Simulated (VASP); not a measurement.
A run of VASP 6.6.1:

The input INCAR:

```
SYSTEM = YB6
PREC     = Accurate       ! precision mode
ENCUT    = 520            ! plane-wave cutoff, eV
EDIFF    = 1E-6           ! SCF threshold, eV
ISMEAR   = 0              ! smearing method
SIGMA    = 0.1            ! smearing width, eV
LREAL    = .False.        ! projectors in reciprocal space
LASPH    = .True.         ! aspherical terms in the spheres
NELM     = 80             ! most SCF steps
ALGO     = Normal         ! electronic algorithm
ISIF     = 2              ! what is computed and relaxed
LWAVE    = .False.        ! write WAVECAR
LCHARG   = .False.        ! write CHGCAR
GGA      = PS             ! functional
IBRION   = 2              ! ionic algorithm
NSW      = 50             ! ionic steps
EDIFFG   = -0.01          ! ionic threshold
```

KPOINTS

```
regular mesh
0
Gamma
  10 10 10
  0 0 0
```

POSCAR

```
YB6
1.0
    4.1553746395      0.0000000000      0.0000000000
    0.0000000000      4.1553746395      0.0000000000
    0.0000000000      0.0000000000      4.1553746395
Y B
1 6
Direct
    0.0000000000      0.0000000000      0.0000000000
    0.1991836272      0.5000000000      0.5000000000
    0.5000000000      0.1991836272      0.5000000000
    0.8008163728      0.5000000000      0.5000000000
    0.5000000000      0.8008163728      0.5000000000
    0.5000000000      0.5000000000      0.1991836272
    0.5000000000      0.5000000000      0.8008163728
```

Potentials or basis: VASP PAW PBE potentials, release 64 (Y_sv, B).

Run with:

```console
$ cat potpaw_PBE.64/Y_sv/POTCAR potpaw_PBE.64/B/POTCAR > POTCAR
$ mpirun -np 1 vasp_std > vasp.out
```

Hardware: 1 thread of Intel(R) Xeon(R) Processor (Emerald Rapids), on a shared host.

How long does it take, and how much memory?

It took 87 s on 1 thread of Intel(R) Xeon(R) Processor (Emerald Rapids), on a shared host, peak memory 0.24 GiB. Counts: scf iterations 24, k points 56, ion steps 3.
